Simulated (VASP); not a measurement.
# C (C2/m) in VASP: single point with PBE

Aim: the single point of C with PBE.

All numbers are computed with VASP 6.6.1; they aren't measurements. Logs are shortened: lines on timing, memory, paths and dates and some standing lists are left out, and cuts for length are marked.

## 1. The cell of the first run

It takes space group C2/m (No. 12, monoclinic). Conventional cell: a = 4.436 Å, b = 7.597 Å, c = 1.282 Å, α = 90.00°, β = 97.29°, γ = 90.00°. Within 1.7 Å of C (site symmetry 2/m) lie 2 C at 1.28 Å.

The cell was generated, and may not be a known phase.

## 2. Single point, PBE

INCAR reads:

```
PREC = Accurate
ENCUT = 520
EDIFF = 1E-6
ISMEAR = 0
SIGMA = 0.1
LREAL = False
LASPH = True
NELM = 100
ALGO = Normal
ISIF = 2
LWAVE = False
LCHARG = False
GGA = PE
NBANDS = 8
```

KPOINTS reads:

```
Automatic mesh
0
Gamma
  14 14 42
```

POSCAR reads:

```
C
1.0
    2.2160917266     -3.7983684363      0.0883985804
    2.2160917266      3.7983684363      0.0883985804
   -0.2132425622      0.0000000000      1.2644341630
C
1
Direct
    0.5000000000      0.5000000000      0.5000000000
```

Potentials or basis: VASP PAW PBE potentials, release 64 (C).

Command:

```console
$ cat potpaw_PBE.64/C/POTCAR > POTCAR
$ mpirun -np 1 vasp_std > vasp.out
```

OUTCAR:

```text
PREC = Accurate
   ENCUT = 520
   EDIFF = 1E-6
   ISMEAR = 0
   LREAL = False
   LASPH = True
   NELM = 100
   ISIF = 2
   GGA = PE

 ion  position               nearest neighbor table
   1  0.500  0.500  0.500-

  LATTYP: Found a base centered monoclinic cell.
 ALAT       =     4.4357082184
 B/A-ratio  =     1.7126322334
 C/A-ratio  =     0.2890833552
 COS(beta)  =    -0.1268634549

  Lattice vectors:

 A1 = (   2.2160917266,  -3.7983684363,   0.0883985804)
 A2 = (   2.2160917266,   3.7983684363,   0.0883985804)
 A3 = (  -0.2132425622,   0.0000000000,   1.2644341630)

Analysis of symmetry for initial positions (statically):
=====================================================================
 Subroutine PRICEL returns:
 Original cell was already a primitive cell.

 Routine SETGRP: Setting up the symmetry group for a
 base centered monoclinic supercell.

 Subroutine GETGRP returns: Found  4 space group operations
 (whereof  4 operations were pure point group operations)
 out of a pool of  4 trial point group operations.

The static configuration has the point symmetry C_2h.

Analysis of symmetry for dynamics (positions and initial velocities):
=====================================================================
 Subroutine PRICEL returns:
 Original cell was already a primitive cell.

 Routine SETGRP: Setting up the symmetry group for a
 base centered monoclinic supercell.

 Subroutine GETGRP returns: Found  4 space group operations
 (whereof  4 operations were pure point group operations)
 out of a pool of  4 trial point group operations.

The dynamic configuration has the point symmetry C_2h.

 Subroutine INISYM returns: Found  4 space group operations
 (whereof  4 operations are pure point group operations),
 and found     1 'primitive' translations

----------------------------------------------------------------------------------------

                                     Primitive cell

  volume of cell :      21.4300

  direct lattice vectors                    reciprocal lattice vectors
     2.216091727 -3.798368436  0.088398580     0.224114762 -0.131635466  0.037796200
     2.216091727  3.798368436  0.088398580     0.224114762  0.131635466  0.037796200
    -0.213242562  0.000000000  1.264434163    -0.031336431  0.000000000  0.785582807

  length of vectors
     4.398463326  4.398463326  1.282289415     0.262647816  0.262647816  0.786207555

  position of ions in fractional coordinates (direct lattice)
     0.500000000  0.500000000  0.500000000

  ion indices of the primitive-cell ions
   primitive index   ion index
                 1           1

----------------------------------------------------------------------------------------

 KPOINTS: Automatic mesh

Automatic generation of k-mesh.
 Grid dimensions read from file:
 generate k-points for:   14   14   42

 Generating k-lattice:

  Cartesian coordinates                     Fractional coordinates (reciprocal lattice)
     0.016008197 -0.009402533  0.002699729     0.071428571 -0.000000000 -0.000000000
     0.016008197  0.009402533  0.002699729    -0.000000000  0.071428571 -0.000000000
    -0.000746105  0.000000000  0.018704353    -0.000000000 -0.000000000  0.023809524

  Length of vectors
     0.018760558  0.018760558  0.018719227

  Shift w.r.t. Gamma in fractional coordinates (k-lattice)
     0.000000000  0.000000000  0.000000000

 Subroutine IBZKPT returns following result:
 ===========================================

 Found   2214 irreducible k-points:

 Following reciprocal coordinates:
            Coordinates               Weight
  0.000000  0.000000  0.000000      1.000000
  0.071429 -0.000000 -0.000000      4.000000
  0.142857 -0.000000 -0.000000      4.000000
  0.214286 -0.000000  0.000000      4.000000
  0.285714 -0.000000 -0.000000      4.000000
  0.357143  0.000000 -0.000000      4.000000
[... 16 lines left out ...]
  0.214286  0.142857  0.000000      4.000000
  0.285714  0.142857 -0.000000      4.000000
 [... further k-points ...]
   k-points           NKPTS =   2214   k-points in BZ     NKDIM =   2214   number of bands    NBANDS=      8
   number of dos      NEDOS =    301   number of ions     NIONS =      1
   total plane-waves  NPLWV =  12960
   dimension x,y,z NGX =    36 NGY =   36 NGZ =   10
   dimension x,y,z NGXF=    72 NGYF=   72 NGZF=   20
   ions per type =               1
   NGX,Y,Z   is equivalent  to a cutoff of  13.61, 13.61, 12.96 a.u.
   NGXF,Y,Z  is equivalent  to a cutoff of  27.21, 27.21, 25.93 a.u.
 SYSTEM =  unknown system
   PREC   = accura    normal or accurate (medium, high low for compatibility)
   ISTART =      0    job   : 0-new  1-cont  2-samecut
   ICHARG =      2    charge: 1-file 2-atom 10-const
   ISPIN  =      1    spin polarized calculation?
   LNONCOLLINEAR =      F non collinear calculations
   LSORBIT =      F    spin-orbit coupling
   LASPH  =      T    aspherical Exc in radial PAW
   ENCUT  =  520.0 eV  38.22 Ry    6.18 a.u.   8.18  8.18  2.38*2*pi/ulx,y,z
   NELM   =    100;   NELMIN=  2; NELMDL= -5     # of ELM steps
   EDIFF  = 0.1E-05   stopping-criterion for ELM
   LREAL  =      F    real-space projection
   EDIFFG = 0.1E-04   stopping-criterion for IOM
   NSW    =      0    number of steps for IOM
   IBRION =     -1    ionic relax: 0-MD 1-quasi-New 2-CG
   NFREE  =      0    steps in history (QN), initial steepest desc. (CG)
   ISIF   =      2    stress and relaxation
   ISYM   =      2    0-nonsym 1-usesym 2-fastsym
   POTIM  = 0.5000    time-step for ionic-motion
   TEBEG  =    0.0;   TEEND  =   0.0 temperature during run
   PSTRESS=    0.0 pullay stress
   NELECT =       4.0000    total number of electrons
   NUPDOWN=      -1.0000    fix difference up-down
   EMIN   =  10.00;   EMAX   =-10.00  energy-range for DOS
   EFERMI =   0.00;   METHOD = LEGACY
   ISMEAR =     0;   SIGMA  =   0.10  broadening in eV -4-tet -1-fermi 0-gaus
   EFERMI_NEDOS =   21; number of points for ismear=-14 and -15
   IALGO  =     38    algorithm
   IMIX   =      4    mixing-type and parameters
     AMIX     =   0.40;   BMIX     =  1.00
     AMIX_MAG =   1.60;   BMIX_MAG =  1.00
  volume/ion in A,a.u.               =      21.43       144.62
  Fermi-wavevector in a.u.,A,eV,Ry     =   0.935594  1.768015 11.909659  0.875335
  Thomas-Fermi vector in A             =   2.062517
   LORBIT       =      0    0 simple, 1 ext, 2 COOP (PROOUT), +10 PAW based schemes
   GGA     = PE    functional components
   LHFCALC =     F    Hartree Fock is set to
   AEXX    =    0.0000 exact exchange contribution
   IVDW    =     0    specifies the selected vdW correction
   LEPSILON=     F    determine dielectric tensor
   LRPA    =     F    only Hartree local field effects (RPA)
 non-spin polarized calculation
 Gauss-broadening in eV      SIGMA  =   0.10
  energy-cutoff  :      520.00
  volume of cell :       21.43
 maximum number of plane-waves:       600
 NGX is ok and might be reduce to    36

 number of electron       4.0000001 magnetization

 Free energy of the ion-electron system (eV)
  ---------------------------------------------------
  ext. energy  EPLUGINS =         0.00000000
  ---------------------------------------------------
  free energy    TOTEN  =        -8.26194485 eV

  energy without entropy =       -8.26194480  energy(sigma->0) =       -8.26194483

 E-fermi :  -1.4469     XC(G=0):  -6.2896

 val. band max:       -1.7496250578   @ k =  -0.0714  -0.0714   0.2381
 cond. band min:      -1.1451143491   @ k =   0.4286   0.4286   0.2619
 fundamental gap:      0.6045107088
 Fermi energy:        -1.4469245141

 k-point     1 :       0.0000    0.0000    0.0000
  band No.  band energies     occupation
      1     -17.7407      2.00000
      2      -6.5588      2.00000
      3      -6.5566      2.00000
      4       2.3866      0.00000
      5       8.4360      0.00000
      6       8.4710      0.00000
      7      10.7753      0.00000
      8      16.3969      0.00000

 k-point     2 :       0.0714   -0.0000   -0.0000
  band No.  band energies     occupation
      1     -17.7383      2.00000
      2      -6.5814      2.00000
      3      -6.5619      2.00000
      4       2.4724      0.00000
      5       8.1263      0.00000
      6       8.5405      0.00000
      7      11.2260      0.00000
      8      16.0702      0.00000

 k-point     3 :       0.1429   -0.0000   -0.0000
  band No.  band energies     occupation
      1     -17.7313      2.00000
      2      -6.6451      2.00000
      3      -6.5751      2.00000
      4       2.7206      0.00000
      5       7.5251      0.00000
      6       8.7707      0.00000
      7      12.2172      0.00000
      8      15.2477      0.00000

 k-point     4 :       0.2143   -0.0000    0.0000
  band No.  band energies     occupation
      1     -17.7213      2.00000
      2      -6.7344      2.00000
      3      -6.5939      2.00000
      4       3.1047      0.00000
      5       6.9340      0.00000
      6       9.1441      0.00000
      7      13.3499      0.00000
      8      14.3390      0.00000

 k-point     5 :       0.2857   -0.0000   -0.0000
  band No.  band energies     occupation
      1     -17.7101      2.00000
      2      -6.8303      2.00000
      3      -6.6147      2.00000
      4       3.5815      0.00000
      5       6.4291      0.00000
      6       9.6417      0.00000
      7      13.0389      0.00000
      8      14.9954      0.00000
[... 177 lines left out ...]
 k-point    22 :       0.1429    0.1429   -0.0000
  band No.  band energies     occupation
      1     -17.7161      2.00000
      2      -6.7670      2.00000
      3      -6.6171      2.00000
      4       3.3263      0.00000
      5       6.7006      0.00000
      6       9.3046      0.00000
      7      13.6398      0.00000
      8      14.0366      0.00000

 k-point    23 :       0.2143    0.1429    0.0000
  band No.  band energies     occupation
      1     -17.7060      2.00000
      2      -6.8401      2.00000
      3      -6.6490      2.00000
      4       3.7950      0.00000
      5       6.2997      0.00000
      6       9.6383      0.00000
      7      12.8101      0.00000
      8      14.8636      0.00000

 k-point    24 :       0.2857    0.1429   -0.0000
  band No.  band energies     occupation
      1     -17.6968      2.00000
      2      -6.9038      2.00000
      3      -6.6782      2.00000
      4       4.3058      0.00000
      5       5.9666      0.00000
      6       9.8201      0.00000
      7      12.3478      0.00000
      8      14.4968      0.00000

 [... further k-points ...]

------------------------ aborting loop because EDIFF is reached ----------------------------------------

  FORCE on cell =-STRESS in cart. coord.  units (eV):
  Direction    XX          YY          ZZ          XY          YZ          ZX
  --------------------------------------------------------------------------------------
  -------------------------------------------------------------------------------------
  Total       -0.0000422      0.0012992     -0.0353721      0.0000000      0.0000000      0.0060660
  in kB       -0.0031530      0.0971298     -2.6445284      0.0000000      0.0000000      0.4535136
  external PRESSURE =      -0.8501839 kB  Pullay stress =       0.0000000 kB

 VOLUME and BASIS-vectors are now :
 -----------------------------------------------------------------------------
  energy-cutoff  :      520.00
  volume of cell :       21.43
      direct lattice vectors                 reciprocal lattice vectors
     2.216091727 -3.798368436  0.088398580     0.224114762 -0.131635466  0.037796200
     2.216091727  3.798368436  0.088398580     0.224114762  0.131635466  0.037796200
    -0.213242562  0.000000000  1.264434163    -0.031336431  0.000000000  0.785582807

 POSITION                                       TOTAL-FORCE (eV/Angst)
 -----------------------------------------------------------------------------------
      2.10947      0.00000      0.72062         0.000000      0.000000     -0.000000
 -----------------------------------------------------------------------------------
    total drift:                                0.000000      0.000000      0.000000

  FREE ENERGIE OF THE ION-ELECTRON SYSTEM (eV)
  ---------------------------------------------------
  free  energy   TOTEN  =        -8.2619448499 eV

  energy  without entropy=       -8.2619448022  energy(sigma->0) =       -8.26194483
```

Run time: 2.6 min. Hardware: 1 thread of AMD EPYC 9R45 (Zen 5), shared host; peak memory 0.37 GiB.

What came out:

- Free energy: -8.2619 eV
- Pressure: -0.1 GPa
- Band gap on the k mesh: zero (bands 2 and 3 overlap by 14.52 eV)

Levels at points of the mesh, in eV from the Fermi level:
```tsv
k point	band 1	band 2	band 3	band 4	band 5
(0.00, 0.00, 0.00)	-16.29	-5.11	-5.11	3.83	9.88
(0.50, 0.00, 0.00)	-16.24	-5.54	-5.20	6.19	7.02
(0.50, 0.50, 0.00)	-16.24	-5.54	-5.21	6.18	7.04
(0.00, 0.00, 0.50)	-9.04	8.56	11.20	11.22	23.03
(0.50, 0.00, 0.50)	-9.04	8.61	11.15	11.21	22.38
(0.50, 0.50, 0.50)	-9.03	8.63	11.14	11.18	22.27
```

The gap in the log of VASP goes by the Fermi energy; the results here count the filled bands.